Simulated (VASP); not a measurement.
A run of VASP 6.6.1 is set up as follows.

The input INCAR:

```
ALGO = Normal ; EDIFF = 1E-6
ENCUT = 520 ; GGA = PS
ISIF = 2 ; ISMEAR = 1
ISPIN = 2 ; LASPH = T
LCHARG = F ; LMAXMIX = 4
LORBIT = 11 ; LREAL = F
LWAVE = F ; MAGMOM = 0 5.2 5.2 0 0
NBANDS = 35 ; NELM = 150
PREC = Accurate ; SIGMA = 0.05
```

Contents of KPOINTS:

```
k-points
0
Gamma
  8 8 4
```

The input POSCAR:

```
SrMn2As2
1.0
    3.9167237352      0.0000000000      0.0000000000
   -1.9583618676      3.3919822543      0.0000000000
    0.0000000000      0.0000000000      7.2301179608
Sr Mn As
1 2 2
Direct
    0.0000000000      0.0000000000      0.0000000000
    0.6666666667      0.3333333333      0.3915047738
    0.3333333333      0.6666666667      0.6084952262
    0.6666666667      0.3333333333      0.7166863548
    0.3333333333      0.6666666667      0.2833136452
```

Potentials or basis: VASP PAW PBE potentials, release 64 (Sr_sv, Mn_pv, As).

The run is started by

```console
$ cat potpaw_PBE.64/Sr_sv/POTCAR potpaw_PBE.64/Mn_pv/POTCAR potpaw_PBE.64/As/POTCAR > POTCAR
$ mpirun -np 1 vasp_std > vasp.out
```

Question: Predict the site moments.

Answer: Sr -0.00; Mn +2.28; As -0.10 μB.

Question: Estimate the largest force.

Answer: 0.016 eV/Å.

Question: Predict the pressure.

Answer: 1.4 GPa.

Question: Estimate the net moment.

Answer: 4.51 μB per cell.

Forces in eV/Å, atoms in the order of the input:
```
Sr   0.000  0.000  0.000
Mn   0.000  0.000 -0.016
Mn   0.000  0.000  0.016
As   0.000  0.000  0.013
As   0.000  0.000 -0.013
```

Caveat: the PAW data sets were made with another functional, which shifts forces and pressure a little; the run started ferromagnetic, and an antiferromagnetic order may lie lower in energy.

The PBEsol single point behind this (5 atoms in its input) took 4.2 min (wall time) on one MPI rank of Intel Xeon Platinum 8259CL (Skylake/Cascade Lake). The host was shared with other jobs, which can slow a run.
